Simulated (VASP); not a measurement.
# TiO2 (P4_2/mnm) in VASP: notebook

TiO2 is run at these levels: r2SCAN0, PBE-based screened hybrid with 40 % exact exchange, PBE-based global hybrid with 35 % exact exchange, PBE-based screened hybrid with 15 % exact exchange; tasks: single point.

Program: VASP 6.6.1. These are calculated values, not measurements. Logs are shortened: lines on timing, memory, paths and dates and some standing lists are left out, and cuts for length are marked.

## Step 1: The cell of the first run

The structure is tetragonal, space group P4_2/mnm (No. 136). Conventional cell: a = 4.600 Å, b = 4.600 Å, c = 2.951 Å, α = 90.00°, β = 90.00°, γ = 90.00°. Ti (site symmetry mmm) has 6 O at 1.95 to 1.98 Å within 2.6 Å. O (site symmetry m2m) has 3 Ti at 1.95 to 1.98 Å and 1 O at 2.55 Å within 2.6 Å.

## Step 2: Single point, r2SCAN0

Input file POSCAR:

```
TiO2
1.0
    4.6001622756      0.0000000000      0.0000000000
    0.0000000000      4.6001622756      0.0000000000
    0.0000000000      0.0000000000      2.9510772284
Ti O
2 4
Direct
    0.0000000000      0.0000000000      0.0000000000
    0.5000000000      0.5000000000      0.5000000000
    0.3043388831      0.3043388831      0.0000000000
    0.8043388831      0.1956611169      0.5000000000
    0.1956611169      0.8043388831      0.5000000000
    0.6956611169      0.6956611169      0.0000000000
```

Input file INCAR.step1:

```
SYSTEM = TiO2
ALGO = Normal
EDIFF = 1E-5
ENCUT = 520
GGA = PE
ISIF = 2
ISMEAR = 0
KPAR = 2
LASPH = .True.
LCHARG = .False.
LREAL = .False.
LWAVE = .True.
NBANDS = 33
NELM = 80
PREC = Accurate
SIGMA = 0.05
```

Input file INCAR.step2:

```
SYSTEM = TiO2
AEXX = 0.25
ALGO = Normal
EDIFF = 1E-6
ENCUT = 520
ISIF = 2
ISMEAR = 0
ISTART = 1
KPAR = 2
LASPH = .True.
LCHARG = .False.
LHFCALC = .True.
LMIXTAU = .True.
LREAL = .False.
LWAVE = .False.
METAGGA = R2SCAN
NBANDS = 33
NELM = 80
PREC = Accurate
PRECFOCK = Fast
SIGMA = 0.05
```

Input file KPOINTS:

```
k-points
0
Gamma
  4 4 4
  0 0 0
```

Potentials or basis: VASP PAW PBE potentials, release 64 (Ti_sv, O).

The run is started by

```bash
> cat potpaw_PBE.64/Ti_sv/POTCAR potpaw_PBE.64/O/POTCAR > POTCAR
> cp INCAR.step1 INCAR
> mpirun -np 2 vasp_std > vasp.out
> cp INCAR.step2 INCAR
> mpirun -np 2 vasp_std > vasp.out
```

OUTCAR:

```text
SYSTEM = TiO2
   AEXX = 0.25
   EDIFF = 1E-6
   ENCUT = 520
   ISIF = 2
   ISMEAR = 0
   ISTART = 1
   LASPH = .True.
   LHFCALC = .True.
   LREAL = .False.
   METAGGA = R2SCAN
   NELM = 80
   PREC = Accurate
   PRECFOCK = Fast

 ion  position               nearest neighbor table
   1  0.000  0.000  0.000-   4 1.95   5 1.95   4 1.95   5 1.95   3 1.98   6 1.98
   2  0.500  0.500  0.500-   3 1.95   6 1.95   3 1.95   6 1.95   5 1.98   4 1.98
   3  0.304  0.304  0.000-   2 1.95   2 1.95   1 1.98
   4  0.804  0.196  0.500-   1 1.95   1 1.95   2 1.98
   5  0.196  0.804  0.500-   1 1.95   1 1.95   2 1.98
   6  0.696  0.696  0.000-   2 1.95   2 1.95   1 1.98

  LATTYP: Found a simple tetragonal cell.
 ALAT       =     4.6001622756
 C/A-ratio  =     0.6415158970

  Lattice vectors:

 A1 = (   4.6001622756,   0.0000000000,   0.0000000000)
 A2 = (   0.0000000000,   4.6001622756,   0.0000000000)
 A3 = (   0.0000000000,   0.0000000000,   2.9510772284)

Analysis of symmetry for initial positions (statically):
=====================================================================
 Subroutine PRICEL returns:
 Original cell was already a primitive cell.

 Routine SETGRP: Setting up the symmetry group for a
 simple tetragonal supercell.

 Subroutine GETGRP returns: Found 16 space group operations
 (whereof  8 operations were pure point group operations)
 out of a pool of 16 trial point group operations.

The static configuration has the point symmetry D_2h.
 The point group associated with its full space group is D_4h.

Analysis of symmetry for dynamics (positions and initial velocities):
=====================================================================
 Subroutine PRICEL returns:
 Original cell was already a primitive cell.

 Routine SETGRP: Setting up the symmetry group for a
 simple tetragonal supercell.

 Subroutine GETGRP returns: Found 16 space group operations
 (whereof  8 operations were pure point group operations)
 out of a pool of 16 trial point group operations.

The dynamic configuration has the point symmetry D_2h.
 The point group associated with its full space group is D_4h.

 Subroutine INISYM returns: Found 16 space group operations
 (whereof  8 operations are pure point group operations),
 and found     1 'primitive' translations

----------------------------------------------------------------------------------------

                                     Primitive cell

  volume of cell :      62.4492

  direct lattice vectors                    reciprocal lattice vectors
     4.600162276  0.000000000  0.000000000     0.217383636  0.000000000  0.000000000
     0.000000000  4.600162276  0.000000000     0.000000000  0.217383636  0.000000000
     0.000000000  0.000000000  2.951077228     0.000000000  0.000000000  0.338859312

  length of vectors
     4.600162276  4.600162276  2.951077228     0.217383636  0.217383636  0.338859312

  position of ions in fractional coordinates (direct lattice)
     0.000000000  0.000000000  0.000000000
     0.500000000  0.500000000  0.500000000
     0.304338883  0.304338883  0.000000000
     0.804338883  0.195661117  0.500000000
     0.195661117  0.804338883  0.500000000
     0.695661117  0.695661117  0.000000000

  ion indices of the primitive-cell ions
   primitive index   ion index
                 1           1
                 2           2
                 3           3
                 4           4
                 5           5
                 6           6

----------------------------------------------------------------------------------------

 KPOINTS: k-points

Automatic generation of k-mesh.
 Grid dimensions read from file:
 generate k-points for:    4    4    4

 Generating k-lattice:

  Cartesian coordinates                     Fractional coordinates (reciprocal lattice)
     0.054345909  0.000000000  0.000000000     0.250000000  0.000000000  0.000000000
     0.000000000  0.054345909  0.000000000     0.000000000  0.250000000  0.000000000
     0.000000000  0.000000000  0.084714828     0.000000000  0.000000000  0.250000000

  Length of vectors
     0.054345909  0.054345909  0.084714828

  Shift w.r.t. Gamma in fractional coordinates (k-lattice)
     0.000000000  0.000000000  0.000000000

 Subroutine IBZKPT returns following result:
 ===========================================

 Found     18 irreducible k-points:

 Following reciprocal coordinates:
            Coordinates               Weight
  0.000000  0.000000  0.000000      1.000000
  0.250000  0.000000  0.000000      4.000000
  0.500000  0.000000  0.000000      2.000000
  0.250000  0.250000  0.000000      4.000000
  0.500000  0.250000  0.000000      4.000000
  0.500000  0.500000  0.000000      1.000000
[... 10 lines left out ...]
  0.500000  0.250000  0.500000      4.000000
  0.500000  0.500000  0.500000      1.000000
   k-points           NKPTS =     18   k-points in BZ     NKDIM =     64   number of bands    NBANDS=     33
   number of dos      NEDOS =    301   number of ions     NIONS =      6
   total plane-waves  NPLWV =  31104
   dimension x,y,z NGX =    36 NGY =   36 NGZ =   24
   dimension x,y,z NGXF=    72 NGYF=   72 NGZF=   48
   ions per type =               2   4
   NGX,Y,Z   is equivalent  to a cutoff of  13.01, 13.01, 13.52 a.u.
   NGXF,Y,Z  is equivalent  to a cutoff of  26.02, 26.02, 27.04 a.u.
 SYSTEM =  TiO2
   PREC   = accura    normal or accurate (medium, high low for compatibility)
   ISTART =      1    job   : 0-new  1-cont  2-samecut
   ICHARG =      0    charge: 1-file 2-atom 10-const
   ISPIN  =      1    spin polarized calculation?
   LNONCOLLINEAR =      F non collinear calculations
   LSORBIT =      F    spin-orbit coupling
   LASPH  =      T    aspherical Exc in radial PAW
   ENCUT  =  520.0 eV  38.22 Ry    6.18 a.u.   8.55  8.55  5.49*2*pi/ulx,y,z
   NELM   =     80;   NELMIN=  2; NELMDL=  0     # of ELM steps
   EDIFF  = 0.1E-05   stopping-criterion for ELM
   LREAL  =      F    real-space projection
   EDIFFG = 0.1E-04   stopping-criterion for IOM
   NSW    =      0    number of steps for IOM
   IBRION =     -1    ionic relax: 0-MD 1-quasi-New 2-CG
   NFREE  =      0    steps in history (QN), initial steepest desc. (CG)
   ISIF   =      2    stress and relaxation
   ISYM   =      3    0-nonsym 1-usesym 2-fastsym
   POTIM  = 0.5000    time-step for ionic-motion
   TEBEG  =    0.0;   TEEND  =   0.0 temperature during run
   PSTRESS=    0.0 pullay stress
   NELECT =      48.0000    total number of electrons
   NUPDOWN=      -1.0000    fix difference up-down
   EMIN   =  10.00;   EMAX   =-10.00  energy-range for DOS
   EFERMI =   0.00;   METHOD = LEGACY
   ISMEAR =     0;   SIGMA  =   0.05  broadening in eV -4-tet -1-fermi 0-gaus
   EFERMI_NEDOS =   21; number of points for ismear=-14 and -15
   IALGO  =     38    algorithm
   IMIX   =      1    mixing-type and parameters
     AMIX     =   0.40;   BMIX     =  1.00
     AMIX_MAG =   1.60;   BMIX_MAG =  1.00
  volume/ion in A,a.u.               =      10.41        70.24
  Fermi-wavevector in a.u.,A,eV,Ry     =   1.499614  2.833860 30.597373  2.248844
  Thomas-Fermi vector in A             =   2.611221
   LORBIT       =      0    0 simple, 1 ext, 2 COOP (PROOUT), +10 PAW based schemes
   METAGGA = R2SCAN    functional components
   LHFCALC =     T    Hartree Fock is set to
   PRECFOCK=fast      Normal, Fast or Accurate (Low or Medium for compatibility)
   ENCUT4O =  -1.0   cutoff for four orbital integrals eV
   NKREDX  =     1    reduce k-point grid by
   NKREDY  =     1    reduce k-point grid by
   NKREDZ  =     1    reduce k-point grid by
   AEXX    =    0.2500 exact exchange contribution
   HFSCREEN=    0.0000 screening length (either q_TF or 0.3 A-1)
   HFSCREENC=   0.0000 screening length for correlation (either q_TF or 0.3 A-1)
   ENCUTFOCK=  -1.0 apply spherical cutoff to Coloumb kernel
   IVDW    =     0    specifies the selected vdW correction
   LEPSILON=     F    determine dielectric tensor
   LRPA    =     F    only Hartree local field effects (RPA)
 non-spin polarized calculation
 Gauss-broadening in eV      SIGMA  =   0.05
  energy-cutoff  :      520.00
  volume of cell :       62.45
 maximum number of plane-waves:      1700
 NGX is ok and might be reduce to    36

 number of electron      48.0000020 magnetization

 Free energy of the ion-electron system (eV)
  ---------------------------------------------------
  ext. energy  EPLUGINS =         0.00000000
  ---------------------------------------------------
  free energy    TOTEN  =       -82.87537721 eV

  energy without entropy =      -82.87537721  energy(sigma->0) =      -82.87537721

 E-fermi :   3.6068     XC(G=0):  -9.4663

 val. band max:        3.2751223968   @ k =   0.0000   0.0000   0.0000
 cond. band min:       7.7058257218   @ k =   0.0000   0.0000   0.0000
 fundamental gap:      4.4307033250
 Fermi energy:         3.6067505178

 k-point     1 :       0.0000    0.0000    0.0000
  band No.  band energies     occupation
      1     -59.4920      2.00000
      2     -59.4735      2.00000
      3     -33.4329      2.00000
      4     -33.4329      2.00000
      5     -33.2472      2.00000
      6     -33.2472      2.00000
[... 25 lines left out ...]
     32      12.6566      0.00000
     33      12.6566      0.00000

 k-point     2 :       0.2500    0.0000    0.0000
  band No.  band energies     occupation
      1     -59.4893      2.00000
      2     -59.4762      2.00000
      3     -33.4105      2.00000
      4     -33.4090      2.00000
      5     -33.2731      2.00000
      6     -33.2715      2.00000
[... 25 lines left out ...]
     32      12.4102      0.00000
     33      12.4559      0.00000
[... 538 lines left out ...]
     32      11.0949      0.00000
     33      12.8599      0.00000

 k-point    18 :       0.5000    0.5000    0.5000
  band No.  band energies     occupation
      1     -59.4398      2.00000
      2     -59.4398      2.00000
      3     -33.6753      2.00000
      4     -33.6753      2.00000
      5     -33.2750      2.00000
      6     -33.2750      2.00000
[... 25 lines left out ...]
     32      11.8843      0.00000
     33      11.9584      0.00000

------------------------ aborting loop because EDIFF is reached ----------------------------------------

  FORCE on cell =-STRESS in cart. coord.  units (eV):
  Direction    XX          YY          ZZ          XY          YZ          ZX
  --------------------------------------------------------------------------------------
  -------------------------------------------------------------------------------------
  Total       -1.9830696     -1.9830696     -1.5211378     -0.0000000      0.0000000      0.0000000
  in kB      -50.8770197    -50.8770197    -39.0258414     -0.0000000      0.0000000      0.0000000
  external PRESSURE =     -46.9266269 kB  Pullay stress =       0.0000000 kB

 VOLUME and BASIS-vectors are now :
 -----------------------------------------------------------------------------
  energy-cutoff  :      520.00
  volume of cell :       62.45
      direct lattice vectors                 reciprocal lattice vectors
     4.600162276  0.000000000  0.000000000     0.217383636  0.000000000  0.000000000
     0.000000000  4.600162276  0.000000000     0.000000000  0.217383636  0.000000000
     0.000000000  0.000000000  2.951077228     0.000000000  0.000000000  0.338859312

 POSITION                                       TOTAL-FORCE (eV/Angst)
 -----------------------------------------------------------------------------------
      0.00000      0.00000      0.00000        -0.000000      0.000000      0.000000
      2.30008      2.30008      1.47554        -0.000000      0.000000      0.000000
      1.40001      1.40001      0.00000         0.116683      0.116683      0.000000
      3.70009      0.90007      1.47554         0.116683     -0.116683     -0.000000
      0.90007      3.70009      1.47554        -0.116683      0.116683     -0.000000
      3.20015      3.20015      0.00000        -0.116683     -0.116683     -0.000000
 -----------------------------------------------------------------------------------
    total drift:                                0.000004     -0.000003     -0.000002

  FREE ENERGIE OF THE ION-ELECTRON SYSTEM (eV)
  ---------------------------------------------------
  free  energy   TOTEN  =       -82.8753772093 eV

  energy  without entropy=      -82.8753772093  energy(sigma->0) =      -82.87537721
```

Run time: 42 min. Hardware: 2 MPI ranks of Intel Xeon Platinum 8259CL at 2.50GHz (Skylake/Cascade Lake), shared host; peak memory 0.2 GiB.

Results:

```
Free energy            : -82.8754 eV
Pressure               : -4.7 GPa
Largest force          : 0.165 eV/Å
Band gap on the k mesh : 4.43 eV
```

Forces on the atoms (eV/Å):
```
Ti   0.000  0.000  0.000
Ti   0.000  0.000  0.000
O    0.117  0.117  0.000
O    0.117 -0.117  0.000
O   -0.117  0.117  0.000
O   -0.117 -0.117  0.000
```

Stress tensor (GPa, compression positive):
```
-5.09  0.00  0.00
 0.00 -5.09  0.00
 0.00  0.00 -3.90
```

Levels at points of the mesh, in eV from the valence-band top:
```tsv
k point	band 22	band 23	band 24	band 25	band 26	band 27
(0.00, 0.00, 0.00)	-0.45	-0.45	0.00	4.43	4.74	5.06
(0.50, 0.00, 0.00)	-1.78	-0.83	-0.83	5.18	5.18	5.76
(0.50, 0.50, 0.00)	-1.47	-1.16	-1.16	4.44	4.44	5.19
(0.00, 0.00, 0.50)	-2.54	-1.63	-1.63	5.64	5.64	6.03
(0.50, 0.00, 0.50)	-2.24	-1.15	-1.15	4.49	4.49	6.07
(0.50, 0.50, 0.50)	-1.38	-0.77	-0.77	5.24	5.24	5.92
```

Caveat: the k points lie up to 0.53 Å⁻¹ apart; the PAW data sets were made with another functional, which shifts forces and pressure a little. A k mesh can miss the band edges.

## Step 3: Single point, PBE-based screened hybrid with 40 % exact exchange

POSCAR is that of step 2.

Input file INCAR.step1:

```
PREC = Accurate ; ENCUT = 520
EDIFF = 1E-5 ; ISMEAR = 0
SIGMA = 0.05 ; LREAL = F
LASPH = T ; NELM = 100
ALGO = Normal ; ISIF = 2
LWAVE = T ; LCHARG = F
GGA = PE ; NBANDS = 33
KPAR = 2
```

Input file INCAR.step2:

```
PREC = Accurate ; ENCUT = 520
EDIFF = 1E-6 ; ISMEAR = 0
SIGMA = 0.05 ; LREAL = F
LASPH = T ; NELM = 100
ALGO = Normal ; ISIF = 2
LWAVE = F ; LCHARG = F
GGA = PE ; LHFCALC = T
AEXX = 0.4 ; HFSCREEN = 0.20787
PRECFOCK = Fast ; ISTART = 1
NBANDS = 33 ; KPAR = 2
```

Input file KPOINTS:

```
Automatic mesh
0
Gamma
  4 4 4
```

Potentials or basis: VASP PAW PBE potentials, release 64 (Ti_sv, O).

The run is started by

```bash
> cat potpaw_PBE.64/Ti_sv/POTCAR potpaw_PBE.64/O/POTCAR > POTCAR
> cp INCAR.step1 INCAR
> mpirun -np 2 vasp_std > vasp.out
> cp INCAR.step2 INCAR
> mpirun -np 2 vasp_std > vasp.out
```

Run time: 47 min. Hardware: 2 MPI ranks of Intel Xeon Platinum 8259CL at 2.50GHz (Skylake/Cascade Lake), shared host; peak memory 0.3 GiB.

It converged, with:

| Quantity | Value |
| --- | --- |
| Free energy | -74.1938 eV |
| Pressure | -6.7 GPa |
| Largest force | 0.248 eV/Å |
| Band gap on the k mesh | 4.37 eV |

Forces on the atoms (eV/Å):
```
Ti   0.000  0.000  0.000
Ti   0.000  0.000  0.000
O    0.176  0.176  0.000
O    0.176 -0.176  0.000
O   -0.176  0.176  0.000
O   -0.176 -0.176  0.000
```

Stress tensor (GPa, compression positive):
```
-6.84  0.00  0.00
 0.00 -6.84  0.00
 0.00  0.00 -6.41
```

Levels at points of the mesh, in eV from the valence-band top:
```csv
k point,band 21,band 22,band 23,band 24,band 25,band 26,band 27,band 28
"(0.00, 0.00, 0.00)",-0.76,-0.44,-0.44,0.00,4.37,4.66,5.03,5.13
"(0.50, 0.00, 0.00)",-1.80,-1.80,-0.85,-0.85,5.13,5.13,5.74,5.74
"(0.50, 0.50, 0.00)",-1.50,-1.50,-1.17,-1.17,4.37,4.37,5.16,5.16
"(0.00, 0.00, 0.50)",-2.58,-2.58,-1.69,-1.69,5.61,5.61,6.04,6.04
"(0.50, 0.00, 0.50)",-2.30,-2.30,-1.18,-1.18,4.42,4.42,6.09,6.09
"(0.50, 0.50, 0.50)",-1.41,-1.41,-0.79,-0.79,5.19,5.19,5.89,5.89
```

Caveat: the k points lie up to 0.53 Å⁻¹ apart; the PAW data sets were made with another functional, which shifts forces and pressure a little. A k mesh can miss the band edges.

(Part 1 of 2 ends here.)
